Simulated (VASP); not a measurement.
Input of a VASP 6.6.1 run:

Contents of INCAR:

```
SYSTEM = HfS2
PREC = Accurate ; ENCUT = 400
EDIFF = 1E-6 ; ISMEAR = 0
SIGMA = 0.05 ; LREAL = .FALSE.
LASPH = .TRUE. ; NELM = 120
ALGO = Normal ; ISIF = 2
LWAVE = .FALSE. ; LCHARG = .FALSE.
LDIPOL = .TRUE. ; IDIPOL = 3
DIPOL = 0.5 0.5 0.535 ; GGA = PE
IVDW = 12 ; NBANDS = 18
GGA_COMPAT = .FALSE. ; NELMDL = -8
```

The input KPOINTS:

```
Automatic mesh
0
G
  9 9 1
  0 0 0
```

The input POSCAR:

```
HfS2
1.0
    3.6527207741      0.0000000000      0.0000000000
   -1.8263603871      3.1633489833      0.0000000000
    0.0000000000      0.0000000000     23.9947268877
Hf S
1 2
Direct
    1.0000000000      1.0000000000      0.5350871346
    0.6666666667      0.3333333333      0.5957445131
    0.3333333333      0.6666666667      0.4744297560
```

Potentials or basis: VASP PAW PBE potentials, release 64 (Hf_pv, S).

Launch:

```bash
$ cat potpaw_PBE.64/Hf_pv/POTCAR potpaw_PBE.64/S/POTCAR > POTCAR
$ mpirun -np 1 vasp_std > vasp.out
```

Problem. Predict the dispersion energy per atom.

Solution. -0.224 eV.

Problem. Estimate the band gap on the k mesh.

Solution. 1.32 eV, indirect (least direct gap 2.09 eV).

Problem. Estimate the largest force.

Solution. 0.246 eV/Å.

Forces in eV/Å, atoms in the order of the input:
```
Hf   0.000  0.000  0.000
S    0.000  0.000 -0.246
S    0.000  0.000  0.246
```

Caveat: spin-orbit coupling is left out, which moves the levels of the heavy elements.

The PBE+D3(BJ) single point behind this (3 atoms in its input) took 43 s on one MPI rank of Intel Xeon 6975P-C (Granite Rapids). The host was shared with other jobs.
